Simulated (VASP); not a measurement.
# HfH5 (Cmmm) in VASP: further runs

HfH5 is run at these levels: PBE; tasks: single point, relaxation of cell and atoms.

Everything below comes from runs of VASP 6.6.1. Logs are shortened: lines on timing, memory, paths and dates and some standing lists are left out, and cuts for length are marked.

## 1. The cell of the first run

The structure is orthorhombic, space group Cmmm (No. 65). The conventional cell has a = 3.303 Å, b = 6.866 Å, c = 3.269 Å, α = 90.00°, β = 90.00°, γ = 90.00°. Hf (site symmetry mmm) has 14 H at 1.96 to 2.32 Å within 2.6 Å. H (site symmetry m2m) has 11 H at 1.87 to 2.55 Å and 3 Hf at 2.09 to 2.16 Å within 2.6 Å. H (site symmetry m2m) has 12 H at 1.96 to 2.35 Å and 2 Hf at 1.96 Å within 2.6 Å. H (site symmetry mmm) has 10 H at 1.97 to 2.35 Å and 4 Hf at 2.32 Å within 2.6 Å.

## 2. Single point, PBE

The input, INCAR:

```
SYSTEM = HfH5
  ALGO = Normal
  EDIFF = 1E-6
  ENCUT = 520
  GGA = PE
  ISIF = 2
  ISMEAR = 0
  LASPH = .True.
  LCHARG = .True.
  LELF = .True.
  LREAL = .False.
  LVHAR = .True.
  LWAVE = .False.
  NBANDS = 16
  NELM = 80
  PREC = Accurate
  SIGMA = 0.1
```

The input, KPOINTS:

```
k-points
0
Gamma
  6 6 6
  0 0 0
```

The input, POSCAR:

```
HfH5
1.0
    1.6512851277     -3.4328332975      0.0000000000
    1.6512851277      3.4328332975      0.0000000000
    0.0000000000      0.0000000000      3.2685171738
Hf H
1 5
Direct
    0.5000000000      0.5000000000      0.0000000000
    0.1857345759      0.8142654241      0.0000000000
    0.3424078189      0.6575921811      0.5000000000
    0.6575921811      0.3424078189      0.5000000000
    0.0000000000      0.0000000000      0.5000000000
    0.8142654241      0.1857345759      0.0000000000
```

Potentials or basis: VASP PAW PBE potentials, release 64 (Hf_pv, H).

Launch:

```bash
> cat potpaw_PBE.64/Hf_pv/POTCAR potpaw_PBE.64/H/POTCAR > POTCAR
> mpirun -np 1 vasp_std > vasp.out
```

OUTCAR:

```text
SYSTEM = HfH5
   EDIFF = 1E-6
   ENCUT = 520
   GGA = PE
   ISIF = 2
   ISMEAR = 0
   LASPH = .True.
   LREAL = .False.
   NELM = 80
   PREC = Accurate

 ion  position               nearest neighbor table
   1  0.500  0.500  0.000-   3 1.96   4 1.96   3 1.96   4 1.96   2 2.09   6 2.09   2 2.09   6 2.09
                             2 2.16   6 2.16   5 2.32   5 2.32   5 2.32   5 2.32
   2  0.186  0.814  0.000-   1 2.09   1 2.09   1 2.16
   3  0.342  0.658  0.500-   1 1.96   1 1.96
   4  0.658  0.342  0.500-   1 1.96   1 1.96
   5  0.000  0.000  0.500-   1 2.32   1 2.32   1 2.32   1 2.32
   6  0.814  0.186  0.000-   1 2.09   1 2.09   1 2.16

  LATTYP: Found a base centered orthorhombic cell.
 ALAT       =     3.3025702554
 B/A-ratio  =     2.0788858568
 C/A-ratio  =     0.9896889153

  Lattice vectors:

 A1 = (   1.6512851277,  -3.4328332975,   0.0000000000)
 A2 = (   1.6512851277,   3.4328332975,   0.0000000000)
 A3 = (   0.0000000000,   0.0000000000,   3.2685171738)

Analysis of symmetry for initial positions (statically):
=====================================================================
 Subroutine PRICEL returns:
 Original cell was already a primitive cell.

 Routine SETGRP: Setting up the symmetry group for a
 base centered orthorhombic supercell.

 Subroutine GETGRP returns: Found  8 space group operations
 (whereof  8 operations were pure point group operations)
 out of a pool of  8 trial point group operations.

The static configuration has the point symmetry D_2h.

Analysis of symmetry for dynamics (positions and initial velocities):
=====================================================================
 Subroutine PRICEL returns:
 Original cell was already a primitive cell.

 Routine SETGRP: Setting up the symmetry group for a
 base centered orthorhombic supercell.

 Subroutine GETGRP returns: Found  8 space group operations
 (whereof  8 operations were pure point group operations)
 out of a pool of  8 trial point group operations.

The dynamic configuration has the point symmetry D_2h.

 Subroutine INISYM returns: Found  8 space group operations
 (whereof  8 operations are pure point group operations),
 and found     1 'primitive' translations

----------------------------------------------------------------------------------------

                                     Primitive cell

  volume of cell :      37.0557

  direct lattice vectors                    reciprocal lattice vectors
     1.651285128 -3.432833298  0.000000000     0.302794467 -0.145652281  0.000000000
     1.651285128  3.432833298  0.000000000     0.302794467  0.145652281  0.000000000
     0.000000000  0.000000000  3.268517174     0.000000000  0.000000000  0.305949134

  length of vectors
     3.809342072  3.809342072  3.268517174     0.336004578  0.336004578  0.305949134

  position of ions in fractional coordinates (direct lattice)
     0.500000000  0.500000000  0.000000000
     0.185734576  0.814265424  0.000000000
     0.342407819  0.657592181  0.500000000
     0.657592181  0.342407819  0.500000000
     0.000000000  0.000000000  0.500000000
     0.814265424  0.185734576  0.000000000

  ion indices of the primitive-cell ions
   primitive index   ion index
                 1           1
                 2           2
                 3           3
                 4           4
                 5           5
                 6           6

----------------------------------------------------------------------------------------

 KPOINTS: k-points

Automatic generation of k-mesh.
 Grid dimensions read from file:
 generate k-points for:    6    6    6

 Generating k-lattice:

  Cartesian coordinates                     Fractional coordinates (reciprocal lattice)
     0.050465744 -0.024275380  0.000000000     0.166666667 -0.000000000  0.000000000
     0.050465744  0.024275380  0.000000000    -0.000000000  0.166666667  0.000000000
     0.000000000  0.000000000  0.050991522     0.000000000  0.000000000  0.166666667

  Length of vectors
     0.056000763  0.056000763  0.050991522

  Shift w.r.t. Gamma in fractional coordinates (k-lattice)
     0.000000000  0.000000000  0.000000000

 Subroutine IBZKPT returns following result:
 ===========================================

 Found     52 irreducible k-points:

 Following reciprocal coordinates:
            Coordinates               Weight
  0.000000  0.000000  0.000000      1.000000
  0.166667 -0.000000  0.000000      4.000000
  0.333333  0.000000  0.000000      4.000000
  0.500000  0.000000  0.000000      2.000000
  0.166667  0.166667  0.000000      2.000000
  0.333333  0.166667  0.000000      4.000000
[... 16 lines left out ...]
  0.333333  0.333333  0.166667      4.000000
  0.500000  0.333333  0.166667      8.000000
 [... further k-points ...]
   k-points           NKPTS =     52   k-points in BZ     NKDIM =     52   number of bands    NBANDS=     16
   number of dos      NEDOS =    301   number of ions     NIONS =      6
   total plane-waves  NPLWV =  18816
   dimension x,y,z NGX =    28 NGY =   28 NGZ =   24
   dimension x,y,z NGXF=    56 NGYF=   56 NGZF=   48
   ions per type =               1   5
   NGX,Y,Z   is equivalent  to a cutoff of  12.22, 12.22, 12.21 a.u.
   NGXF,Y,Z  is equivalent  to a cutoff of  24.44, 24.44, 24.41 a.u.
 SYSTEM =  HfH5
   PREC   = accura    normal or accurate (medium, high low for compatibility)
   ISTART =      0    job   : 0-new  1-cont  2-samecut
   ICHARG =      2    charge: 1-file 2-atom 10-const
   ISPIN  =      1    spin polarized calculation?
   LNONCOLLINEAR =      F non collinear calculations
   LSORBIT =      F    spin-orbit coupling
   LASPH  =      T    aspherical Exc in radial PAW
   ENCUT  =  520.0 eV  38.22 Ry    6.18 a.u.   7.08  7.08  6.08*2*pi/ulx,y,z
   NELM   =     80;   NELMIN=  2; NELMDL= -5     # of ELM steps
   EDIFF  = 0.1E-05   stopping-criterion for ELM
   LREAL  =      F    real-space projection
   EDIFFG = 0.1E-04   stopping-criterion for IOM
   NSW    =      0    number of steps for IOM
   IBRION =     -1    ionic relax: 0-MD 1-quasi-New 2-CG
   NFREE  =      0    steps in history (QN), initial steepest desc. (CG)
   ISIF   =      2    stress and relaxation
   ISYM   =      2    0-nonsym 1-usesym 2-fastsym
   POTIM  = 0.5000    time-step for ionic-motion
   TEBEG  =    0.0;   TEEND  =   0.0 temperature during run
   PSTRESS=    0.0 pullay stress
   NELECT =      15.0000    total number of electrons
   NUPDOWN=      -1.0000    fix difference up-down
   EMIN   =  10.00;   EMAX   =-10.00  energy-range for DOS
   EFERMI =   0.00;   METHOD = LEGACY
   ISMEAR =     0;   SIGMA  =   0.10  broadening in eV -4-tet -1-fermi 0-gaus
   EFERMI_NEDOS =   21; number of points for ismear=-14 and -15
   IALGO  =     38    algorithm
   IMIX   =      4    mixing-type and parameters
     AMIX     =   0.40;   BMIX     =  1.00
     AMIX_MAG =   1.60;   BMIX_MAG =  1.00
  volume/ion in A,a.u.               =       6.18        41.68
  Fermi-wavevector in a.u.,A,eV,Ry     =   1.211026  2.288507 19.954080  1.466584
  Thomas-Fermi vector in A             =   2.346554
   LORBIT       =      0    0 simple, 1 ext, 2 COOP (PROOUT), +10 PAW based schemes
   GGA     = PE    functional components
   LHFCALC =     F    Hartree Fock is set to
   AEXX    =    0.0000 exact exchange contribution
   IVDW    =     0    specifies the selected vdW correction
   LEPSILON=     F    determine dielectric tensor
   LRPA    =     F    only Hartree local field effects (RPA)
 non-spin polarized calculation
 Gauss-broadening in eV      SIGMA  =   0.10
  energy-cutoff  :      520.00
  volume of cell :       37.06
 maximum number of plane-waves:      1014
   NGX = 15   NGY = 15   NGZ = 13

 number of electron      14.9999999 magnetization

 Free energy of the ion-electron system (eV)
  ---------------------------------------------------
  ext. energy  EPLUGINS =         0.00000000
  ---------------------------------------------------
  free energy    TOTEN  =       -26.69754852 eV

  energy without entropy =      -26.69411238  energy(sigma->0) =      -26.69583045

 E-fermi :   2.7414     XC(G=0): -11.0099

 val. band max:        2.6781109530   @ k =   0.5000   0.1667   0.1667
 cond. band min:       2.7861482534   @ k =   0.3333   0.3333   0.1667
 fundamental gap:      0.1080373004
 Fermi energy:         2.7414420325

 k-point     1 :       0.0000    0.0000    0.0000
  band No.  band energies     occupation
      1     -27.3243      2.00000
      2     -27.2198      2.00000
      3     -27.0537      2.00000
      4      -7.8441      2.00000
      5      -1.5574      2.00000
      6       0.6053      2.00000
[... 8 lines left out ...]
     15      14.0713      0.00000
     16      16.1971      0.00000

 k-point     2 :       0.1667   -0.0000    0.0000
  band No.  band energies     occupation
      1     -27.3365      2.00000
      2     -27.3039      2.00000
      3     -27.0458      2.00000
      4      -7.2768      2.00000
      5      -1.2615      2.00000
      6       0.0626      2.00000
[... 8 lines left out ...]
     15      13.8920      0.00000
     16      16.2265      0.00000

 k-point     3 :       0.3333    0.0000    0.0000
  band No.  band energies     occupation
      1     -27.4876      2.00000
      2     -27.3402      2.00000
      3     -27.0300      2.00000
      4      -5.7831      2.00000
      5      -1.7802      2.00000
      6      -0.8660      2.00000
[... 8 lines left out ...]
     15      14.4255      0.00000
     16      16.2344      0.00000

 k-point     4 :       0.5000    0.0000    0.0000
  band No.  band energies     occupation
      1     -27.5721      2.00000
      2     -27.3470      2.00000
      3     -27.0221      2.00000
      4      -4.2913      2.00000
      5      -3.1703      2.00000
      6      -0.9977      2.00000
[... 8 lines left out ...]
     15      15.0513      0.00000
     16      15.1826      0.00000

 k-point     5 :       0.1667    0.1667    0.0000
  band No.  band energies     occupation
      1     -27.4784      2.00000
      2     -27.3283      2.00000
      3     -27.0313      2.00000
      4      -6.1258      2.00000
      5      -1.2646      2.00000
      6      -0.7182      2.00000
[... 8 lines left out ...]
     15      14.1025      0.00000
     16      15.9385      0.00000

 k-point     6 :       0.3333    0.1667    0.0000
  band No.  band energies     occupation
      1     -27.5661      2.00000
      2     -27.3533      2.00000
      3     -27.0221      2.00000
      4      -4.3430      2.00000
      5      -2.8742      2.00000
      6      -1.3164      2.00000
[... 8 lines left out ...]
     15      15.9657      0.00000
     16      16.2349      0.00000
[... 267 lines left out ...]
 k-point    21 :      -0.3333    0.1667    0.1667
  band No.  band energies     occupation
      1     -27.3827      2.00000
      2     -27.2999      2.00000
      3     -27.1428      2.00000
      4      -6.0257      2.00000
      5      -1.5732      2.00000
      6      -0.7300      2.00000
[... 8 lines left out ...]
     15      14.2028      0.00000
     16      16.2264      0.00000

 k-point    22 :      -0.1667    0.1667    0.1667
  band No.  band energies     occupation
      1     -27.3502      2.00000
      2     -27.2168      2.00000
      3     -27.1540      2.00000
      4      -6.9402      2.00000
      5      -1.5152      2.00000
      6      -0.2572      2.00000
[... 8 lines left out ...]
     15      14.5676      0.00000
     16      16.2179      0.00000

 k-point    23 :       0.3333    0.3333    0.1667
  band No.  band energies     occupation
      1     -27.4751      2.00000
      2     -27.3915      2.00000
      3     -27.1238      2.00000
      4      -3.4300      2.00000
      5      -2.6705      2.00000
      6      -2.0247      2.00000
[... 8 lines left out ...]
     15      15.1311      0.00000
     16      16.2325      0.00000

 k-point    24 :       0.5000    0.3333    0.1667
  band No.  band energies     occupation
      1     -27.4339      2.00000
      2     -27.3113      2.00000
      3     -27.1380      2.00000
      4      -4.6443      2.00000
      5      -3.0131      2.00000
      6      -0.9116      2.00000
[... 8 lines left out ...]
     15      13.9601      0.00000
     16      16.2299      0.00000

 [... further k-points ...]

------------------------ aborting loop because EDIFF is reached ----------------------------------------

  FORCE on cell =-STRESS in cart. coord.  units (eV):
  Direction    XX          YY          ZZ          XY          YZ          ZX
  --------------------------------------------------------------------------------------
  -------------------------------------------------------------------------------------
  Total       -0.2565832      0.0780037     -0.3260857      0.0000000      0.0000000      0.0000000
  in kB      -11.0938734      3.3726431    -14.0989498      0.0000000      0.0000000      0.0000000
  external PRESSURE =      -7.2733934 kB  Pullay stress =       0.0000000 kB

 VOLUME and BASIS-vectors are now :
 -----------------------------------------------------------------------------
  energy-cutoff  :      520.00
  volume of cell :       37.06
      direct lattice vectors                 reciprocal lattice vectors
     1.651285128 -3.432833298  0.000000000     0.302794467 -0.145652281  0.000000000
     1.651285128  3.432833298  0.000000000     0.302794467  0.145652281  0.000000000
     0.000000000  0.000000000  3.268517174     0.000000000  0.000000000  0.305949134

 POSITION                                       TOTAL-FORCE (eV/Angst)
 -----------------------------------------------------------------------------------
      1.65129      0.00000      0.00000        -0.000000     -0.000000      0.000000
      1.65129      2.15764      0.00000         0.000000      0.009074     -0.000000
      1.65129      1.08198      1.63426         0.000000     -0.007980      0.000000
      1.65129     -1.08198      1.63426         0.000000      0.007980      0.000000
      0.00000      0.00000      1.63426         0.000000     -0.000000      0.000000
      1.65129     -2.15764      0.00000         0.000000     -0.009074      0.000000
 -----------------------------------------------------------------------------------
    total drift:                                0.000000      0.000000      0.000000

  FREE ENERGIE OF THE ION-ELECTRON SYSTEM (eV)
  ---------------------------------------------------
  free  energy   TOTEN  =       -26.6975485209 eV

  energy  without entropy=      -26.6941123750  energy(sigma->0) =      -26.69583045
```

It took 14 s on 1 thread of Intel Xeon 6975P-C (Granite Rapids), shared host; peak memory 0.16 GiB.

Results:

| Quantity | Value |
| --- | --- |
| Free energy | -26.6975 eV |
| Pressure | -0.7 GPa |
| Largest force | 0.009 eV/Å |
| Band gap on the k mesh | zero (an odd number of electrons rules out a gap without spin polarisation) |

Forces on the atoms (eV/Å):
```
Hf   0.000  0.000  0.000
H    0.000  0.009  0.000
H    0.000 -0.008  0.000
H    0.000  0.008  0.000
H    0.000  0.000  0.000
H    0.000 -0.009  0.000
```

Levels at points of the mesh, in eV from the Fermi level:
| k point | band 4 | band 5 | band 6 | band 7 | band 8 | band 9 | band 10 | band 11 |
| --- | --- | --- | --- | --- | --- | --- | --- | --- |
| (0.00, 0.00, 0.00) | -10.59 | -4.30 | -2.14 | 0.72 | 1.36 | 1.98 | 4.08 | 5.15 |
| (0.50, 0.00, 0.00) | -7.03 | -5.91 | -3.74 | -0.92 | 1.96 | 2.38 | 3.08 | 3.81 |
| (0.50, 0.50, 0.00) | -7.55 | -6.90 | -3.89 | 1.05 | 2.34 | 3.45 | 4.24 | 4.97 |
| (0.00, 0.00, 0.50) | -7.67 | -6.34 | -2.20 | 0.41 | 1.37 | 1.72 | 2.61 | 2.61 |
| (0.50, 0.00, 0.50) | -5.38 | -4.90 | -3.12 | -3.12 | -2.58 | 3.66 | 6.27 | 7.27 |
| (0.50, 0.50, 0.50) | -5.85 | -4.58 | -4.00 | -3.94 | 2.13 | 2.22 | 4.48 | 4.56 |

Caveat: spin-orbit coupling is left out, which moves the levels of the heavy elements; an odd number of electrons without spin polarisation forces a metal; a magnetic or distorted state may lie lower.

(Part 1 of 3 ends here.)

The gap in the log of VASP goes by the Fermi energy; the results here count the filled bands.